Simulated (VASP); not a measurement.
Set up this calculation in VASP 6.6.1, as the native input.

* Task: single point
* Functional: LDA
* Potentials or basis: VASP PAW LDA potentials, release 64 (Al, N, Ga_d)
* Cutoff: 600 eV
* k mesh: 4 × 4 × 4
* Occupations: gaussian, width 0.01 eV
* Spin: no spin polarisation
* Dipole correction: no
* Further INCAR settings: ALGO = Normal; EDIFF = 1e-06; NBANDS = 21

The structure of AlGaN2 lies in POSCAR:

```
AlGaN2
1.0
    2.9225650159      0.0000000000      0.0000000000
    0.0000000000      2.9225650159      0.0000000000
    0.0000000000      0.0000000000      4.1372293906
Al N Ga
1 2 1
Direct
    0.0000000000      0.0000000000      0.0000000000
    0.0000000000      0.0000000000      0.5000000000
    0.5000000000      0.5000000000      0.0000000000
    0.5000000000      0.5000000000      0.5000000000
```

These files were run (other wordings do the same):

INCAR

```
PREC     = Accurate       # precision mode
ENCUT    = 600            # plane-wave cutoff, eV
EDIFF    = 1E-6           # SCF threshold, eV
ISMEAR   = 0              # smearing method
SIGMA    = 0.01           # smearing width, eV
LREAL    = F              # projectors in reciprocal space
LASPH    = T              # aspherical terms in the spheres
NELM     = 120            # most SCF steps
ALGO     = Normal         # electronic algorithm
ISIF     = 2              # what is computed and relaxed
LWAVE    = F              # write WAVECAR
LCHARG   = T              # write CHGCAR
LELF     = T              # ELF
LVHAR    = T            
NBANDS   = 21             # bands
GGA_COMPAT= F
```

KPOINTS

```
Automatic mesh
0
Gamma
  4 4 4
```

Potentials or basis: VASP PAW LDA potentials, release 64 (Al, N, Ga_d).

The run is started by

```console
$ cat potpaw_LDA.64/Al/POTCAR potpaw_LDA.64/N/POTCAR potpaw_LDA.64/Ga_d/POTCAR > POTCAR
$ mpirun -np 1 vasp_std > vasp.out
```

Results of the run:

```json
{
 "Pressure": "-4.9 GPa",
 "Band gap on the k mesh": "0.95 eV (least direct gap 2.17 eV)"
}
```

Caveat: the k points lie up to 0.54 Å⁻¹ apart.

Run time: 20 s on 1 thread of Intel Xeon 8259CL, on a shared host, peak memory 0.15 GiB.
